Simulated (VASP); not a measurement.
Set up this calculation in VASP 6.6.1, as the native input.

```
Task                   : single point
Functional             : r2SCAN
Potentials or basis    : VASP PAW PBE potentials, release 64 (Gd, N)
Cutoff                 : 880 eV
k mesh                 : 12 × 12 × 12
Occupations            : gaussian, width 0.05 eV
Spin                   : no spin polarisation
Dipole correction      : no
Second try             : not_converged
Further INCAR settings : ALGO = All; EDIFF = 1e-06; NBANDS = 18
```

Crystal: GdN.

```
Gd N
1.0
     0.00000    2.48658    2.48658
     2.48658    0.00000    2.48658
     2.48658    2.48658    0.00000
Gd N
1 1
Direct
  0.00000 0.00000 0.00000
  0.50000 0.50000 0.50000
```

These files were run (other wordings do the same):

POSCAR

```
GdN
1.0
    0.0000000000      2.4865793985      2.4865793985
    2.4865793985      0.0000000000      2.4865793985
    2.4865793985      2.4865793985      0.0000000000
Gd N
1 1
Direct
    0.0000000000      0.0000000000      0.0000000000
    0.5000000000      0.5000000000      0.5000000000
```

INCAR.step1

```
ALGO = All
EDIFF = 1E-5
ENCUT = 880
GGA = PE
GGA_COMPAT = False
ISEARCH = 1
ISMEAR = 0
KPAR = 4
LASPH = True
LCHARG = False
LMAXMIX = 6
LREAL = False
LWAVE = True
NBANDS = 18
NELM = 300
PREC = Accurate
SIGMA = 0.05
```

INCAR.step2

```
ALGO = All
EDIFF = 1E-6
ENCUT = 880
GGA_COMPAT = False
ISEARCH = 1
ISIF = 2
ISMEAR = 0
ISTART = 1
KPAR = 4
LASPH = True
LCHARG = False
LMAXMIX = 6
LMIXTAU = True
LREAL = False
LWAVE = False
METAGGA = R2SCAN
NBANDS = 18
NELM = 300
PREC = Accurate
SIGMA = 0.05
```

KPOINTS

```
k-points
0
Gamma
  12 12 12
```

Potentials or basis: VASP PAW PBE potentials, release 64 (Gd, N).

Launch:

```bash
$ cat potpaw_PBE.64/Gd/POTCAR potpaw_PBE.64/N/POTCAR > POTCAR
$ cp INCAR.step1 INCAR
$ mpirun -np 4 vasp_std > vasp.out
$ cp INCAR.step2 INCAR
$ mpirun -np 4 vasp_std > vasp.out
```

Results of the run:

* Pressure: -4.7 GPa
* Band gap on the k mesh: zero (an odd number of electrons rules out a gap without spin polarisation)

Caveat: the cell stands under tension; the PAW data sets were made with another functional, which shifts forces and pressure a little; spin-orbit coupling is left out, which moves the levels of the heavy elements; an odd number of electrons without spin polarisation forces a metal; a magnetic or distorted state may lie lower; the run has no spin polarisation; semilocal functionals describe open f shells poorly, which spoils levels, moments and volumes.

Wall time 7.9 min on 4 MPI ranks on AMD EPYC 7R13 Processor (Zen 3) (shared host), peak memory 0.35 GiB a rank.
